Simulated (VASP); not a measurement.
# Te (P6_3/mmc) in VASP: further runs

The runs below take Te through single point, with PBE.

Everything below comes from runs of VASP 6.6.1. Logs are shortened: lines on timing, memory, paths and dates and some standing lists are left out, and cuts for length are marked.

### 1 The cell of the first run

It takes space group P6_3/mmc (No. 194, hexagonal). The conventional cell has a = 3.115 Å, b = 3.115 Å, c = 4.646 Å, α = 90.00°, β = 90.00°, γ = 120.00°. Te (site symmetry -6m2) has 12 Te at 2.94 to 3.11 Å within 3.9 Å.

This isn't the form of Te at room conditions, which is trigonal, of chains.

### 2 Single point, PBE

INCAR

```
SYSTEM = Te
PREC     = Accurate       ! precision mode
ENCUT    = 520            ! plane-wave cutoff, eV
EDIFF    = 1E-7           ! SCF threshold, eV
ISMEAR   = -1             ! smearing method
SIGMA    = 0.1            ! smearing width, eV
LREAL    = .FALSE.        ! projectors in reciprocal space
LASPH    = .TRUE.         ! aspherical terms in the spheres
NELM     = 60             ! most SCF steps
ALGO     = Normal         ! electronic algorithm
ISIF     = 2              ! what is computed and relaxed
LWAVE    = .FALSE.        ! write WAVECAR
LCHARG   = .TRUE.         ! write CHGCAR
GGA      = PE             ! functional
LELF     = .TRUE.         ! ELF
LVHAR    = .TRUE.       
NBANDS   = 13             ! bands
```

KPOINTS

```
Automatic mesh
0
G
  15 15 8
  0 0 0
```

POSCAR

```
Te
1.0
    3.1145461776      0.0000000000      0.0000000000
   -1.5572730888      2.6972761110      0.0000000000
    0.0000000000      0.0000000000      4.6464185153
Te
2
Direct
    0.3333333333      0.6666666667      0.2500000000
    0.6666666667      0.3333333333      0.7500000000
```

Potentials or basis: VASP PAW PBE potentials, release 64 (Te).

Launch:

```bash
cat potpaw_PBE.64/Te/POTCAR > POTCAR
mpirun -np 1 vasp_std > vasp.out
```

OUTCAR:

```text
SYSTEM = Te
   PREC = Accurate
   ENCUT = 520
   EDIFF = 1E-7
   ISMEAR = -1
   LREAL = .FALSE.
   LASPH = .TRUE.
   NELM = 60
   ISIF = 2
   GGA = PE

 ion  position               nearest neighbor table
   1  0.333  0.667  0.250-   2 2.94   2 2.94   2 2.94   2 2.94   2 2.94   2 2.94
   2  0.667  0.333  0.750-   1 2.94   1 2.94   1 2.94   1 2.94   1 2.94   1 2.94

  LATTYP: Found a hexagonal cell.
 ALAT       =     3.1145461776
 C/A-ratio  =     1.4918444776

  Lattice vectors:

 A1 = (   3.1145461776,   0.0000000000,   0.0000000000)
 A2 = (  -1.5572730888,   2.6972761110,   0.0000000000)
 A3 = (   0.0000000000,   0.0000000000,   4.6464185153)

Analysis of symmetry for initial positions (statically):
=====================================================================
 Subroutine PRICEL returns:
 Original cell was already a primitive cell.

 Routine SETGRP: Setting up the symmetry group for a
 hexagonal supercell.

 Subroutine GETGRP returns: Found 24 space group operations
 (whereof 12 operations were pure point group operations)
 out of a pool of 24 trial point group operations.

The static configuration has the point symmetry D_3d.
 The point group associated with its full space group is D_6h.

Analysis of symmetry for dynamics (positions and initial velocities):
=====================================================================
 Subroutine PRICEL returns:
 Original cell was already a primitive cell.

 Routine SETGRP: Setting up the symmetry group for a
 hexagonal supercell.

 Subroutine GETGRP returns: Found 24 space group operations
 (whereof 12 operations were pure point group operations)
 out of a pool of 24 trial point group operations.

The dynamic configuration has the point symmetry D_3d.
 The point group associated with its full space group is D_6h.

 Subroutine INISYM returns: Found 24 space group operations
 (whereof 12 operations are pure point group operations),
 and found     1 'primitive' translations

----------------------------------------------------------------------------------------

                                     Primitive cell

  volume of cell :      39.0336

  direct lattice vectors                    reciprocal lattice vectors
     3.114546178  0.000000000  0.000000000     0.321074064  0.185372198  0.000000000
    -1.557273089  2.697276111  0.000000000     0.000000000  0.370744395  0.000000000
     0.000000000  0.000000000  4.646418515     0.000000000  0.000000000  0.215219528

  length of vectors
     3.114546178  3.114546178  4.646418515     0.370744395  0.370744395  0.215219528

  position of ions in fractional coordinates (direct lattice)
     0.333333333  0.666666667  0.250000000
     0.666666667  0.333333333  0.750000000

  ion indices of the primitive-cell ions
   primitive index   ion index
                 1           1
                 2           2

----------------------------------------------------------------------------------------

 KPOINTS: Automatic mesh

Automatic generation of k-mesh.
 Grid dimensions read from file:
 generate k-points for:   15   15    8

 Generating k-lattice:

  Cartesian coordinates                     Fractional coordinates (reciprocal lattice)
     0.021404938  0.012358147  0.000000000     0.066666667 -0.000000000  0.000000000
     0.000000000  0.024716293  0.000000000     0.000000000  0.066666667  0.000000000
     0.000000000  0.000000000  0.026902441     0.000000000  0.000000000  0.125000000

  Length of vectors
     0.024716293  0.024716293  0.026902441

  Shift w.r.t. Gamma in fractional coordinates (k-lattice)
     0.000000000  0.000000000  0.000000000

 Subroutine IBZKPT returns following result:
 ===========================================

 Found    135 irreducible k-points:

 Following reciprocal coordinates:
            Coordinates               Weight
  0.000000  0.000000  0.000000      1.000000
  0.066667  0.000000  0.000000      6.000000
  0.133333  0.000000  0.000000      6.000000
  0.200000 -0.000000  0.000000      6.000000
  0.266667  0.000000  0.000000      6.000000
  0.333333  0.000000  0.000000      6.000000
[... 16 lines left out ...]
  0.333333  0.200000  0.000000     12.000000
  0.400000  0.200000  0.000000      6.000000
 [... further k-points ...]
   k-points           NKPTS =    135   k-points in BZ     NKDIM =    135   number of bands    NBANDS=     13
   number of dos      NEDOS =    301   number of ions     NIONS =      2
   total plane-waves  NPLWV =  20736
   dimension x,y,z NGX =    24 NGY =   24 NGZ =   36
   dimension x,y,z NGXF=    48 NGYF=   48 NGZF=   72
   ions per type =               2
   NGX,Y,Z   is equivalent  to a cutoff of  12.81, 12.81, 12.88 a.u.
   NGXF,Y,Z  is equivalent  to a cutoff of  25.62, 25.62, 25.76 a.u.
 SYSTEM =  Te
   PREC   = accura    normal or accurate (medium, high low for compatibility)
   ISTART =      0    job   : 0-new  1-cont  2-samecut
   ICHARG =      2    charge: 1-file 2-atom 10-const
   ISPIN  =      1    spin polarized calculation?
   LNONCOLLINEAR =      F non collinear calculations
   LSORBIT =      F    spin-orbit coupling
   LASPH  =      T    aspherical Exc in radial PAW
   ENCUT  =  520.0 eV  38.22 Ry    6.18 a.u.   5.79  5.79  8.64*2*pi/ulx,y,z
   NELM   =     60;   NELMIN=  2; NELMDL= -5     # of ELM steps
   EDIFF  = 0.1E-06   stopping-criterion for ELM
   LREAL  =      F    real-space projection
   EDIFFG = 0.1E-05   stopping-criterion for IOM
   NSW    =      0    number of steps for IOM
   IBRION =     -1    ionic relax: 0-MD 1-quasi-New 2-CG
   NFREE  =      0    steps in history (QN), initial steepest desc. (CG)
   ISIF   =      2    stress and relaxation
   ISYM   =      2    0-nonsym 1-usesym 2-fastsym
   POTIM  = 0.5000    time-step for ionic-motion
   TEBEG  =    0.0;   TEEND  =   0.0 temperature during run
   PSTRESS=    0.0 pullay stress
   NELECT =      12.0000    total number of electrons
   NUPDOWN=      -1.0000    fix difference up-down
   EMIN   =  10.00;   EMAX   =-10.00  energy-range for DOS
   EFERMI =   0.00;   METHOD = LEGACY
   ISMEAR =    -1;   SIGMA  =   0.10  broadening in eV -4-tet -1-fermi 0-gaus
   EFERMI_NEDOS =   21; number of points for ismear=-14 and -15
   IALGO  =     38    algorithm
   IMIX   =      4    mixing-type and parameters
     AMIX     =   0.40;   BMIX     =  1.00
     AMIX_MAG =   1.60;   BMIX_MAG =  1.00
  volume/ion in A,a.u.               =      19.52       131.71
  Fermi-wavevector in a.u.,A,eV,Ry     =   1.104899  2.087956 16.610004  1.220801
  Thomas-Fermi vector in A             =   2.241378
   LORBIT       =      0    0 simple, 1 ext, 2 COOP (PROOUT), +10 PAW based schemes
   GGA     = PE    functional components
   LHFCALC =     F    Hartree Fock is set to
   AEXX    =    0.0000 exact exchange contribution
   IVDW    =     0    specifies the selected vdW correction
   LEPSILON=     F    determine dielectric tensor
   LRPA    =     F    only Hartree local field effects (RPA)
 non-spin polarized calculation
  energy-cutoff  :      520.00
  volume of cell :       39.03
 maximum number of plane-waves:      1067
 NGX is ok and might be reduce to    24

 number of electron      11.9999998 magnetization

 Free energy of the ion-electron system (eV)
  ---------------------------------------------------
  ext. energy  EPLUGINS =         0.00000000
  ---------------------------------------------------
  free energy    TOTEN  =        -3.65961935 eV

  energy without entropy =       -3.62762974  energy(sigma->0) =       -3.64362455

 E-fermi :  14.0647     XC(G=0): -11.8356

 val. band max:       14.0624156745   @ k =   0.3333   0.2000   0.1250
 cond. band min:      14.1111803062   @ k =   0.2667   0.1333   0.2500
 fundamental gap:      0.0487646318
 Fermi energy:        14.0646782171

 k-point     1 :       0.0000    0.0000    0.0000
  band No.  band energies     occupation
      1      -3.6328      2.00000
      2       2.7577      2.00000
      3       4.9360      2.00000
      4      15.6676      0.00000
      5      15.6676      0.00000
      6      18.2934      0.00000
      7      18.2934      0.00000
      8      20.4584      0.00000
      9      21.0606      0.00000
     10      22.0414      0.00000
     11      23.9301      0.00000
     12      23.9301      0.00000
     13      25.7704      0.00000

 k-point     2 :       0.0667    0.0000    0.0000
  band No.  band energies     occupation
      1      -3.5392      2.00000
      2       2.8362      2.00000
      3       5.0337      2.00000
      4      14.6827      0.00413
      5      15.2805      0.00001
      6      17.8825      0.00000
      7      18.5453      0.00000
      8      20.6243      0.00000
      9      21.0423      0.00000
     10      21.9700      0.00000
     11      23.7497      0.00000
     12      24.0979      0.00000
     13      24.9557      0.00000

 k-point     3 :       0.1333    0.0000    0.0000
  band No.  band energies     occupation
      1      -3.2587      2.00000
      2       3.0668      2.00000
      3       5.3250      2.00000
      4      12.7742      2.00000
      5      14.4955      0.02655
      6      16.8516      0.00000
      7      18.8068      0.00000
      8      19.4628      0.00000
      9      20.4085      0.00000
     10      22.6796      0.00000
     11      23.8191      0.00000
     12      23.9853      0.00000
     13      24.5002      0.00000
[... 305 lines left out ...]
 k-point    23 :       0.3333    0.2000    0.0000
  band No.  band energies     occupation
      1       0.6937      2.00000
      2       3.4005      2.00000
      3       7.3631      2.00000
      4       8.9389      2.00000
      5       9.2452      2.00000
      6      11.1412      2.00000
      7      12.4719      2.00000
      8      13.9369      1.56398
      9      17.5001      0.00000
     10      21.3102      0.00000
     11      25.9585      0.00000
     12      27.6002      0.00000
     13      27.8135      0.00000

 k-point    24 :       0.4000    0.2000    0.0000
  band No.  band energies     occupation
      1       1.3370      2.00000
      2       2.7793      2.00000
      3       7.2456      2.00000
      4       9.7598      2.00000
      5       9.7924      2.00000
      6       9.9787      2.00000
      7      11.8346      2.00000
      8      13.8296      1.82607
      9      17.3489      0.00000
     10      21.2367      0.00000
     11      27.1918      0.00000
     12      27.5770      0.00000
     13      28.3961      0.00000

 [... further k-points ...]

------------------------ aborting loop because EDIFF is reached ----------------------------------------

  FORCE on cell =-STRESS in cart. coord.  units (eV):
  Direction    XX          YY          ZZ          XY          YZ          ZX
  --------------------------------------------------------------------------------------
  -------------------------------------------------------------------------------------
  Total       12.1731412     12.1731412     12.1956495      0.0000000      0.0000000      0.0000000
  in kB      499.6601769    499.6601769    500.5840552      0.0000000      0.0000000      0.0000000
  external PRESSURE =     499.9681363 kB  Pullay stress =       0.0000000 kB

 VOLUME and BASIS-vectors are now :
 -----------------------------------------------------------------------------
  energy-cutoff  :      520.00
  volume of cell :       39.03
      direct lattice vectors                 reciprocal lattice vectors
     3.114546178  0.000000000  0.000000000     0.321074064  0.185372198  0.000000000
    -1.557273089  2.697276111  0.000000000     0.000000000  0.370744395  0.000000000
     0.000000000  0.000000000  4.646418515     0.000000000  0.000000000  0.215219528

 POSITION                                       TOTAL-FORCE (eV/Angst)
 -----------------------------------------------------------------------------------
     -0.00000      1.79818      1.16160         0.000000     -0.000000      0.000000
      1.55727      0.89909      3.48481        -0.000000      0.000000      0.000000
 -----------------------------------------------------------------------------------
    total drift:                               -0.000000      0.000000     -0.000000

  FREE ENERGIE OF THE ION-ELECTRON SYSTEM (eV)
  ---------------------------------------------------
  free  energy   TOTEN  =        -3.6596193545 eV

  energy  without entropy=       -3.6276297385  energy(sigma->0) =       -3.64362455
```

It took 37 s on 1 thread of Intel Xeon 6975P-C (Granite Rapids), shared host; peak memory 0.19 GiB.

Results:

```yaml
Free_energy: -3.6596 eV
Pressure: 50.0 GPa
Band_gap_on_the_k_mesh: zero (bands 6 and 7 overlap by 7.32 eV)
```

Caveat: the cell stands under pressure; spin-orbit coupling is left out, which moves the levels of the heavy elements.

### 3 Single point, PBE

INCAR

```
  PREC = Accurate
  ENCUT = 520
  EDIFF = 1E-6
  ISMEAR = -1
  SIGMA = 0.1
  LREAL = False
  LASPH = True
  NELM = 80
  ALGO = Normal
  ISIF = 2
  LWAVE = False
  LCHARG = True
  GGA = PE
  LELF = True
  LVHAR = True
  NBANDS = 13
```

KPOINTS

```
regular mesh
0
Gamma
  15 15 8
```

POSCAR is that of step 2.

Potentials or basis: VASP PAW PBE potentials, release 64 (Te).

Launch:

```bash
cat potpaw_PBE.64/Te/POTCAR > POTCAR
mpirun -np 1 vasp_std > vasp.out
```

Run time: 41 s. Hardware: 1 thread of Intel Xeon 6975P-C (Granite Rapids), shared host; peak memory 0.19 GiB.

Results (log left out):

```yaml
Free_energy: -3.6596 eV
Pressure: 50.0 GPa
Band_gap_on_the_k_mesh: zero (bands 6 and 7 overlap by 7.32 eV)
```

Stress tensor (GPa, compression positive):
```
49.97  0.00  0.00
 0.00 49.97  0.00
 0.00  0.00 50.06
```

Levels at points of the mesh, in eV from the Fermi level:
```tsv
k point	band 3	band 4	band 5	band 6	band 7	band 8	band 9	band 10
(0.00, 0.00, 0.00)	-9.13	1.60	1.60	4.23	4.23	6.39	7.00	7.98
(0.00, 0.00, 0.50)	-1.14	-1.14	2.95	2.95	2.95	2.95	7.55	7.55
```

Caveat: the cell stands under pressure; spin-orbit coupling is left out, which moves the levels of the heavy elements.

The gap in the log of VASP goes by the Fermi energy; the results here count the filled bands.